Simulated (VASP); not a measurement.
# RbBr (P4/mmm) in VASP: further runs, part 2 of 2

VASP 6.6.1. The steps go on from the part before.

## 5. Single point, PBEsol (in-plane strain +0.01, then relaxed in part)

The input, INCAR:

```
SYSTEM = RbBr
PREC = Accurate ; ENCUT = 520
EDIFF = 1E-7 ; ISMEAR = 0
SIGMA = 0.01 ; LREAL = .FALSE.
LASPH = .TRUE. ; NELM = 80
ALGO = Normal ; ISIF = 2
LWAVE = .FALSE. ; LCHARG = .FALSE.
GGA = PS ; NBANDS = 15
```

The input, KPOINTS:

```
Automatic mesh
0
G
  6 6 6
  0 0 0
```

The input, POSCAR:

```
RbBr
1.0
    4.1107899858      0.0000000000      0.0000000000
    0.0000000000      4.1107899858      0.0000000000
    0.0000000000      0.0000000000      4.0597345591
Rb Br
1 1
Direct
    0.0000000000      0.0000000000      0.0000000000
    0.5000000000      0.5000000000      0.5000000000
```

Potentials or basis: VASP PAW PBE potentials, release 64 (Rb_sv, Br).

Started as:

```sh
$ cat potpaw_PBE.64/Rb_sv/POTCAR potpaw_PBE.64/Br/POTCAR > POTCAR
$ mpirun -np 1 vasp_std > vasp.out
```

OUTCAR:

```text
SYSTEM = RbBr
   PREC = Accurate
   ENCUT = 520
   EDIFF = 1E-7
   ISMEAR = 0
   LREAL = .FALSE.
   LASPH = .TRUE.
   NELM = 80
   ISIF = 2
   GGA = PS

 ion  position               nearest neighbor table
   1  0.000  0.000  0.000-   2 3.55   2 3.55   2 3.55   2 3.55   2 3.55   2 3.55   2 3.55   2 3.55

   2  0.500  0.500  0.500-   1 3.55   1 3.55   1 3.55   1 3.55   1 3.55   1 3.55   1 3.55   1 3.55

  LATTYP: Found a simple tetragonal cell.
 ALAT       =     4.1107899858
 C/A-ratio  =     0.9875801423

  Lattice vectors:

 A1 = (   4.1107899858,   0.0000000000,   0.0000000000)
 A2 = (   0.0000000000,   4.1107899858,   0.0000000000)
 A3 = (   0.0000000000,   0.0000000000,   4.0597345591)

Analysis of symmetry for initial positions (statically):
=====================================================================
 Subroutine PRICEL returns:
 Original cell was already a primitive cell.

 Routine SETGRP: Setting up the symmetry group for a
 simple tetragonal supercell.

 Subroutine GETGRP returns: Found 16 space group operations
 (whereof 16 operations were pure point group operations)
 out of a pool of 16 trial point group operations.

The static configuration has the point symmetry D_4h.

Analysis of symmetry for dynamics (positions and initial velocities):
=====================================================================
 Subroutine PRICEL returns:
 Original cell was already a primitive cell.

 Routine SETGRP: Setting up the symmetry group for a
 simple tetragonal supercell.

 Subroutine GETGRP returns: Found 16 space group operations
 (whereof 16 operations were pure point group operations)
 out of a pool of 16 trial point group operations.

The dynamic configuration has the point symmetry D_4h.

 Subroutine INISYM returns: Found 16 space group operations
 (whereof 16 operations are pure point group operations),
 and found     1 'primitive' translations

----------------------------------------------------------------------------------------

                                     Primitive cell

  volume of cell :      68.6038

  direct lattice vectors                    reciprocal lattice vectors
     4.110789986  0.000000000  0.000000000     0.243262245  0.000000000  0.000000000
     0.000000000  4.110789986  0.000000000     0.000000000  0.243262245  0.000000000
     0.000000000  0.000000000  4.059734559     0.000000000  0.000000000  0.246321523

  length of vectors
     4.110789986  4.110789986  4.059734559     0.243262245  0.243262245  0.246321523

  position of ions in fractional coordinates (direct lattice)
     0.000000000  0.000000000  0.000000000
     0.500000000  0.500000000  0.500000000

  ion indices of the primitive-cell ions
   primitive index   ion index
                 1           1
                 2           2

----------------------------------------------------------------------------------------

 KPOINTS: Automatic mesh

Automatic generation of k-mesh.
 Grid dimensions read from file:
 generate k-points for:    6    6    6

 Generating k-lattice:

  Cartesian coordinates                     Fractional coordinates (reciprocal lattice)
     0.040543707  0.000000000  0.000000000     0.166666667  0.000000000  0.000000000
     0.000000000  0.040543707  0.000000000     0.000000000  0.166666667  0.000000000
     0.000000000  0.000000000  0.041053587     0.000000000  0.000000000  0.166666667

  Length of vectors
[... 41 lines left out ...]
   dimension x,y,z NGXF=    64 NGYF=   64 NGZF=   60
   ions per type =               1   1
   NGX,Y,Z   is equivalent  to a cutoff of  12.94, 12.94, 12.28 a.u.
   NGXF,Y,Z  is equivalent  to a cutoff of  25.88, 25.88, 24.57 a.u.
 SYSTEM =  RbBr
   PREC   = accura    normal or accurate (medium, high low for compatibility)
   ISTART =      0    job   : 0-new  1-cont  2-samecut
   ICHARG =      2    charge: 1-file 2-atom 10-const
   ISPIN  =      1    spin polarized calculation?
   LNONCOLLINEAR =      F non collinear calculations
   LSORBIT =      F    spin-orbit coupling
   LASPH  =      T    aspherical Exc in radial PAW
   ENCUT  =  520.0 eV  38.22 Ry    6.18 a.u.   7.64  7.64  7.55*2*pi/ulx,y,z
   NELM   =     80;   NELMIN=  2; NELMDL= -5     # of ELM steps
   EDIFF  = 0.1E-06   stopping-criterion for ELM
   LREAL  =      F    real-space projection
   EDIFFG = 0.1E-05   stopping-criterion for IOM
   NSW    =      0    number of steps for IOM
   IBRION =     -1    ionic relax: 0-MD 1-quasi-New 2-CG
   NFREE  =      0    steps in history (QN), initial steepest desc. (CG)
   ISIF   =      2    stress and relaxation
   ISYM   =      2    0-nonsym 1-usesym 2-fastsym
   POTIM  = 0.5000    time-step for ionic-motion
   TEBEG  =    0.0;   TEEND  =   0.0 temperature during run
   PSTRESS=    0.0 pullay stress
   NELECT =      16.0000    total number of electrons
   NUPDOWN=      -1.0000    fix difference up-down
   EMIN   =  10.00;   EMAX   =-10.00  energy-range for DOS
   EFERMI =   0.00;   METHOD = LEGACY
   ISMEAR =     0;   SIGMA  =   0.01  broadening in eV -4-tet -1-fermi 0-gaus
   EFERMI_NEDOS =   21; number of points for ismear=-14 and -15
   IALGO  =     38    algorithm
   IMIX   =      4    mixing-type and parameters
     AMIX     =   0.40;   BMIX     =  1.00
     AMIX_MAG =   1.60;   BMIX_MAG =  1.00
  volume/ion in A,a.u.               =      34.30       231.48
  Fermi-wavevector in a.u.,A,eV,Ry     =   1.007702  1.904281 13.816215  1.015463
  Thomas-Fermi vector in A             =   2.140523
   LORBIT       =      0    0 simple, 1 ext, 2 COOP (PROOUT), +10 PAW based schemes
   GGA     = PS    functional components
   LHFCALC =     F    Hartree Fock is set to
   AEXX    =    0.0000 exact exchange contribution
   IVDW    =     0    specifies the selected vdW correction
   LEPSILON=     F    determine dielectric tensor
   LRPA    =     F    only Hartree local field effects (RPA)
 non-spin polarized calculation
 Gauss-broadening in eV      SIGMA  =   0.01
  energy-cutoff  :      520.00
  volume of cell :       68.60
 maximum number of plane-waves:      1864
 NGX is ok and might be reduce to    32
   NGX = 15   NGY = 15   NGZ = 15

 number of electron      16.0000002 magnetization

 Free energy of the ion-electron system (eV)
  ---------------------------------------------------
  ext. energy  EPLUGINS =         0.00000000
  ---------------------------------------------------
  free energy    TOTEN  =        -6.29987320 eV

  energy without entropy =       -6.29987320  energy(sigma->0) =       -6.29987320

 E-fermi :  -0.4765     XC(G=0):  -8.2232

 val. band max:       -0.6156801123   @ k =   0.5000   0.5000   0.0000
 cond. band min:       3.3257123935   @ k =   0.0000   0.0000   0.0000
 fundamental gap:      3.9413925058
 Fermi energy:        -0.4765128891

 k-point     1 :       0.0000    0.0000    0.0000
  band No.  band energies     occupation
      1     -25.6504      2.00000
      2     -13.3317      2.00000
      3      -9.6429      2.00000
      4      -9.6429      2.00000
      5      -9.6306      2.00000
      6      -0.8331      2.00000
      7      -0.8331      2.00000
      8      -0.7677      2.00000
      9       3.3257      0.00000
     10       4.7513      0.00000
     11       4.8028      0.00000
     12       9.2360      0.00000
     13       9.3490      0.00000
     14       9.3490      0.00000
[... 401 lines left out ...]
      2     -13.1790      2.00000
      3      -9.9150      2.00000
      4      -9.9009      2.00000
      5      -9.5596      2.00000
      6      -1.9323      2.00000
      7      -1.5757      2.00000
      8      -0.7407      2.00000
      9       4.9870      0.00000
     10       5.6734      0.00000
     11       7.5503      0.00000
     12       7.6229      0.00000
     13       8.5222      0.00000
     14       9.6312      0.00000
     15      10.9283      0.00000

 [... further k-points ...]

------------------------ aborting loop because EDIFF is reached ----------------------------------------

  FORCE on cell =-STRESS in cart. coord.  units (eV):
  Direction    XX          YY          ZZ          XY          YZ          ZX
  --------------------------------------------------------------------------------------
  -------------------------------------------------------------------------------------
  Total       -0.1403998     -0.1403998      0.0202502      0.0000000      0.0000000     -0.0000000
  in kB       -3.2789043     -3.2789043      0.4729234      0.0000000      0.0000000     -0.0000000
  external PRESSURE =      -2.0282951 kB  Pullay stress =       0.0000000 kB

 VOLUME and BASIS-vectors are now :
 -----------------------------------------------------------------------------
  energy-cutoff  :      520.00
  volume of cell :       68.60
      direct lattice vectors                 reciprocal lattice vectors
     4.110789986  0.000000000  0.000000000     0.243262245  0.000000000  0.000000000
     0.000000000  4.110789986  0.000000000     0.000000000  0.243262245  0.000000000
     0.000000000  0.000000000  4.059734559     0.000000000  0.000000000  0.246321523

 POSITION                                       TOTAL-FORCE (eV/Angst)
 -----------------------------------------------------------------------------------
      0.00000      0.00000      0.00000         0.000000      0.000000      0.000000
      2.05539      2.05539      2.02987         0.000000      0.000000      0.000000
 -----------------------------------------------------------------------------------
    total drift:                                0.000000      0.000000     -0.000000

  FREE ENERGIE OF THE ION-ELECTRON SYSTEM (eV)
  ---------------------------------------------------
  free  energy   TOTEN  =        -6.2998732007 eV

  energy  without entropy=       -6.2998732007  energy(sigma->0) =       -6.29987320
```

OSZICAR:

```text
N       E                     dE             d eps       ncg     rms          rms(c)
DAV:   1     0.781081422406E+02    0.78108E+02   -0.69980E+03  1200   0.942E+02
DAV:   2    -0.139958994073E+01   -0.79508E+02   -0.73927E+02  1645   0.164E+02
DAV:   3    -0.640504569904E+01   -0.50055E+01   -0.49852E+01  1604   0.421E+01
DAV:   4    -0.651321542889E+01   -0.10817E+00   -0.10815E+00  1672   0.576E+00
DAV:   5    -0.651438444088E+01   -0.11690E-02   -0.11690E-02  1703   0.529E-01    0.259E+00
DAV:   6    -0.632981847997E+01    0.18457E+00   -0.15462E-01  1431   0.222E+00    0.173E+00
DAV:   7    -0.629830130082E+01    0.31517E-01   -0.85304E-02  1543   0.171E+00    0.880E-01
DAV:   8    -0.629993171494E+01   -0.16304E-02   -0.11597E-02  1455   0.630E-01    0.134E-01
DAV:   9    -0.629978145021E+01    0.15026E-03   -0.56875E-04  1627   0.127E-01    0.496E-02
DAV:  10    -0.629987123572E+01   -0.89786E-04   -0.17280E-04  1371   0.840E-02    0.880E-03
DAV:  11    -0.629987176441E+01   -0.52868E-06   -0.51787E-06  1659   0.145E-02    0.640E-03
DAV:  12    -0.629987319632E+01   -0.14319E-05   -0.20163E-06  1419   0.920E-03    0.156E-03
DAV:  13    -0.629987320067E+01   -0.43478E-08   -0.94109E-08  1416   0.198E-03
   1 F= -.62998732E+01 E0= -.62998732E+01  d E =-.201799E-88
```

Run time: 17 s. Hardware: 1 thread of AMD EPYC 9R45 (Zen 5), shared host; peak memory 0.17 GiB.

Results:

```yaml
Free_energy: -6.2999 eV
Pressure: -0.2 GPa
Band_gap_on_the_k_mesh: 3.94 eV (least direct gap 4.09 eV)
```

Stress tensor (GPa, compression positive):
```
-0.33  0.00  0.00
 0.00 -0.33  0.00
 0.00  0.00  0.05
```

Caveat: the cell differs from its parent crystal (in-plane strain +0.01, then relaxed in part); the PAW data sets were made with another functional, which shifts forces and pressure a little.

## 6. Summary

```tsv
cell	gap on the mesh (eV)	pressure (GPa)
a = 4.050, b = 4.050, c = 4.082 Å, 2 atoms	4.05	0.2
a = 4.090, b = 4.090, c = 4.062 Å, 2 atoms	3.99	-0.1
a = 4.090, b = 4.090, c = 4.058 Å, 2 atoms	3.99	0.0
a = 4.111, b = 4.111, c = 4.060 Å, 2 atoms	3.94	-0.2
```

Alike in all rows: task single point; level PBEsol; potentials or basis VASP PAW PBE potentials, release 64 (Rb_sv, Br); no spin polarisation; k mesh 6 × 6 × 6; cutoff (eV) 520; smearing gaussian 0.01 eV.

Caveats: the PAW data sets were made with another functional, which shifts forces and pressure a little.

Absolute energies hang on the potentials; compare differences alone.
